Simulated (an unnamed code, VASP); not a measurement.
## One calculation of SrAg2B2, two programs

The input INCAR:

```
PREC     = Accurate       # precision mode
ENCUT    = 520            # plane-wave cutoff, eV
EDIFF    = 1E-7           # SCF threshold, eV
ISMEAR   = 0              # smearing method
SIGMA    = 0.1            # smearing width, eV
LREAL    = F              # projectors in reciprocal space
LASPH    = T              # aspherical terms in the spheres
NELM     = 100            # most SCF steps
ALGO     = Normal         # electronic algorithm
ISIF     = 2              # what is computed and relaxed
LWAVE    = F              # write WAVECAR
LCHARG   = F              # write CHGCAR
GGA      = PE             # functional
NBANDS   = 27             # bands
```

The input KPOINTS:

```
regular mesh
0
Gamma
  6 6 2
```

POSCAR

```
SrAg2B2
1.0
    2.8672543700     -1.6529165200      0.0000000000
    2.8672543700      1.6529165200      0.0000000000
   -1.8649554000      0.0000000000      7.5638507800
Sr Ag B
1 2 2
Direct
    0.0000000000      0.0000000000      0.5000000000
    0.2248049800      0.2248049800      0.1648365000
    0.7751950200      0.7751950200      0.8351635000
    0.3967544400      0.3967544400      0.6953097600
    0.6032455600      0.6032455600      0.3046902400
```

Input for the unnamed code:

```yaml
crystal:
  lattice:
    - [2.86725437, -1.65291652, 0.0]
    - [2.86725437, 1.65291652, 0.0]
    - [-1.8649554, 0.0, 7.56385078]
  atoms:
    - { symbol: Sr, position: [0.0, 0.0, 0.5] }
    - { symbol: Ag, position: [0.22480498, 0.22480498, 0.1648365] }
    - { symbol: Ag, position: [0.77519502, 0.77519502, 0.8351635] }
    - { symbol: B, position: [0.39675444, 0.39675444, 0.69530976] }
    - { symbol: B, position: [0.60324556, 0.60324556, 0.30469024] }
basis:
  ecutwfc: 420
kpoints:
  mp_grid: { grid: [6, 6, 2] }
hamiltonian:
  xc: pbe
scf:
  occupations: { method: gaussian, width: 0.1 }
  lower_state_search: "off"
output:
  forces: true
  stress: true
  eigenvalues: true
```

Change from the starting cell: species swapped into the CaIn2N2 type (C2/m, No. 12).

Alike in both runs: task single point; functional PBE; k mesh 6 × 6 × 2; occupations gaussian, width 0.1 eV; no spin polarisation.

```csv
,VASP,unnamed code
version,VASP 6.6.1,unnamed code
potentials or method,"VASP PAW PBE potentials, release 64 (Sr_sv, Ag, B)","scalar-relativistic, plane waves, PAW"
plane-wave cutoff (eV),520,420
valence electrons in the cell,38,54
```

|  | VASP | unnamed code | unnamed code less VASP |
| --- | --- | --- | --- |
| gap on the k mesh at the Fermi level (eV) | none | none | - |
| pressure (GPa) | 27.3 | 26.9 | -0.40 |
| traceless stress, the component that is largest in VASP (GPa) | 1.25 | 1.36 | +0.109 |
| rms of the force components (eV/Å) | 1.177 | 1.164 | -0.0130 |

Atom by atom the forces differ by 0.013 eV/Å (rms over components). A gap of «none» marks a metal or a gap that the smearing closes. With one functional, cell and mesh, what is left measures potentials, basis and numerics. VASP's potentials hold 38 valence electrons a cell and the unnamed code's 54, so a difference there can come from the potentials and not from the codes.

The k mesh is coarse, so the values compare programs but aren't converged.

Time and hardware:

|  | unnamed code | VASP |
| --- | --- | --- |
| wall time | 2.3 s | not given |
| run on | 1 thread | 1 core |
| processor | Intel Xeon Platinum 8488C (Sapphire Rapids) | AMD EPYC 9R45 (Zen 5) |
| launch command | `dft run input.yaml --threads 1 --pin off --max-ram 2560MiB --backend cpu --events-out ev --progress --plain --runs-dir out` | `mpirun -np 1 vasp_std > vasp.out` |

Each run was timed once on a shared host, so it is rough. A run may also have computed things that aren't shown. The unnamed code was a development build. These times show the scale of the cost.
